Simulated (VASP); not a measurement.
Here is a VASP 6.6.1 calculation.

POSCAR

```
Al3GaN4
1.0
    4.4012372916      0.0000000000      0.0000000000
    0.0000000000      4.4012372916      0.0000000000
    0.0000000000      0.0000000000      4.4012372916
Al Ga N
3 1 4
Direct
    0.5000000000      0.5000000000      0.0000000000
    0.5000000000      0.0000000000      0.5000000000
    0.0000000000      0.5000000000      0.5000000000
    0.0000000000      0.0000000000      0.0000000000
    0.7444581597      0.7444581597      0.2555418403
    0.7444581597      0.2555418403      0.7444581597
    0.2555418403      0.7444581597      0.7444581597
    0.2555418403      0.2555418403      0.2555418403
```

Contents of INCAR.step1:

```
PREC = Accurate ; ENCUT = 520
ISMEAR = 0 ; SIGMA = 0.02
LREAL = False ; LASPH = True
NELM = 80 ; NBANDS = 31
GGA = PE ; ALGO = Normal
EDIFF = 1E-4 ; LWAVE = True
LCHARG = False
```

The input INCAR.step2:

```
PREC = Accurate ; ENCUT = 520
EDIFF = 1E-6 ; ISMEAR = 0
SIGMA = 0.02 ; LREAL = False
LASPH = True ; NELM = 80
ALGO = Normal ; ISIF = 2
LWAVE = False ; LCHARG = True
METAGGA = R2SCAN ; LMIXTAU = True
LELF = True ; LVHAR = True
NBANDS = 31 ; ISTART = 1
```

The input KPOINTS:

```
regular mesh
0
Gamma
  6 6 6
```

Potentials or basis: VASP PAW PBE potentials, release 64 (Al, Ga_d, N).

Launch:

```sh
$ cat potpaw_PBE.64/Al/POTCAR potpaw_PBE.64/Ga_d/POTCAR potpaw_PBE.64/N/POTCAR > POTCAR
$ cp INCAR.step1 INCAR
$ mpirun -np 1 vasp_std > vasp.out
$ cp INCAR.step2 INCAR
$ mpirun -np 1 vasp_std > vasp.out
```

(1) Estimate the band gap on the k mesh.

(2) What does it give for the pressure?

(3) Estimate the largest force.

Results:

(1) 4.00 eV.

(2) 0.0 GPa.

(3) 0.076 eV/Å.

Caveat: the PAW data sets were made with another functional, which shifts forces and pressure a little.

The r2SCAN single point behind this (8 atoms in its input) took 2.7 min of wall time on one MPI rank of Intel Xeon Platinum 8259CL (Skylake/Cascade Lake). The host was shared, so the time is rough.
